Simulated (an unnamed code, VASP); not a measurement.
Ag: VASP beside the unnamed code

File INCAR:

```
SYSTEM = Ag
  ALGO = Normal
  EDIFF = 1E-6
  ENCUT = 520
  GGA = PE
  ISIF = 2
  ISMEAR = 0
  LASPH = .True.
  LCHARG = .False.
  LREAL = .False.
  LWAVE = .False.
  NBANDS = 12
  NELM = 60
  PREC = Accurate
  SIGMA = 0.15
```

File KPOINTS:

```
k-points
0
Gamma
  20 20 20
  0 0 0
```

The input POSCAR:

```
Ag
1.0
    0.0000000000      2.0431000000      2.0737465000
    2.0431000000      0.0000000000      2.0737465000
    2.0431000000      2.0431000000      0.0000000000
Ag
1
Direct
    0.0000000000      0.0000000000      0.0000000000
```

Input for the unnamed code:

```yaml
crystal:
  lattice:
    - [0.0, 2.0431, 2.0737465]
    - [2.0431, 0.0, 2.0737465]
    - [2.0431, 2.0431, 0.0]
  atoms:
    - { symbol: Ag, position: [0.0, 0.0, 0.0] }
basis:
  ecutwfc: 420
kpoints:
  mp_grid: { grid: [20, 20, 20] }
hamiltonian:
  xc: pbe
scf:
  occupations: { method: gaussian, width: 0.15 }
output:
  forces: true
  stress: true
  eigenvalues: true
```

Change from the starting cell: strain +0.000 along x and y, +0.015 along z, atoms carried along.

Alike in both runs: task single point; functional PBE; k mesh 20 × 20 × 20; occupations gaussian, width 0.15 eV; no spin polarisation.

|  | VASP | unnamed code |
| --- | --- | --- |
| version | VASP 6.6.1 | unnamed code |
| potentials or method | VASP PAW PBE potentials, release 64 (Ag) | scalar-relativistic, plane waves, PAW |
| plane-wave cutoff (eV) | 520 | 420 |
| valence electrons in the cell | 11 | 19 |

```tsv
	VASP	unnamed code	unnamed code less VASP
gap on the k mesh at the Fermi level (eV)	none	none	-
pressure (GPa)	2.8	3.0	+0.15
traceless stress, the component that is largest in VASP (GPa)	-0.40	-0.41	-0.003
```

A gap of «none» marks a metal or a gap that the smearing closes. The functional is the same, so the differences come from potentials, cutoffs and numerics. VASP's potentials hold 11 valence electrons a cell and the unnamed code's 19, so a difference there can come from the potentials and not from the codes.

Cost of the runs:

|  | VASP | unnamed code |
| --- | --- | --- |
| wall time | not given | 7 s |
| run on | 1 core | 1 thread |
| processor | Intel Xeon 6975P-C (Granite Rapids) | Intel Xeon Platinum 8259CL (Skylake/Cascade Lake) |
| launch command | `mpirun -np 1 vasp_std > vasp.out` | `dft run input.yaml --threads 1 --pin off --max-ram 2560MiB --backend cpu --events-out ev --progress --plain --runs-dir out` |

Each time is that of a single run on a shared host, so it is rough. A run may also have computed things that aren't shown. The unnamed code was a development build.
